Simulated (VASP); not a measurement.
Input of a VASP 6.6.1 run:

INCAR

```
SYSTEM = Si2P3
PREC = Accurate ; ENCUT = 500
EDIFF = 1E-6 ; ISMEAR = 0
SIGMA = 0.1 ; LREAL = .FALSE.
LASPH = .TRUE. ; NELM = 120
ALGO = Normal ; ISIF = 2
LWAVE = .FALSE. ; LCHARG = .FALSE.
GGA = PE ; NBANDS = 34
GGA_COMPAT = .FALSE.
```

The input KPOINTS:

```
Automatic mesh
0
G
  6 6 1
  0 0 0
```

Contents of POSCAR:

```
Si2P3
1.0
    3.4969487767      0.0000000000      0.0000000000
   -1.7484743884      3.0284464764      0.0000000000
    0.0000000000      0.0000000000     22.8407373182
Si P
4 6
Direct
    0.6666666667      0.3333333333      0.3652249654
    0.6666666667      0.3333333333      0.2624365715
    0.3333333333      0.6666666667      0.6347750346
    0.3333333333      0.6666666667      0.7375634285
    0.3333333333      0.6666666667      0.0262549059
    0.6666666667      0.3333333333      0.9737450941
    0.3333333333      0.6666666667      0.4101108170
    0.0000000000      0.0000000000      0.2175486040
    0.6666666667      0.3333333333      0.5898891830
    0.0000000000      0.0000000000      0.7824513960
```

Potentials or basis: VASP PAW PBE potentials, release 64 (Si, P).

Launch:

```sh
$ cat potpaw_PBE.64/Si/POTCAR potpaw_PBE.64/P/POTCAR > POTCAR
$ mpirun -np 1 vasp_std > vasp.out
```

**Question.** Estimate the pressure.

**Answer.** -0.1 GPa.

**Question.** Estimate the largest force.

**Answer.** 0.090 eV/Å.

**Question.** Estimate the band gap on the k mesh.

**Answer.** 1.33 eV (least direct gap 1.77 eV).

Stress tensor (GPa, compression positive):
```
-0.01  0.00  0.00
 0.00 -0.01  0.00
 0.00  0.00 -0.22
```

Caveat: this functional lacks dispersion, which binds layers or chains, so the pressure and a relaxed spacing across them are unreliable. A k mesh can miss the band edges.

Timing: the PBE single point behind this (10 atoms in its input) needed 83 s (wall time) on one MPI rank of Intel Xeon (Emerald Rapids). The host was shared, so the time is rough.
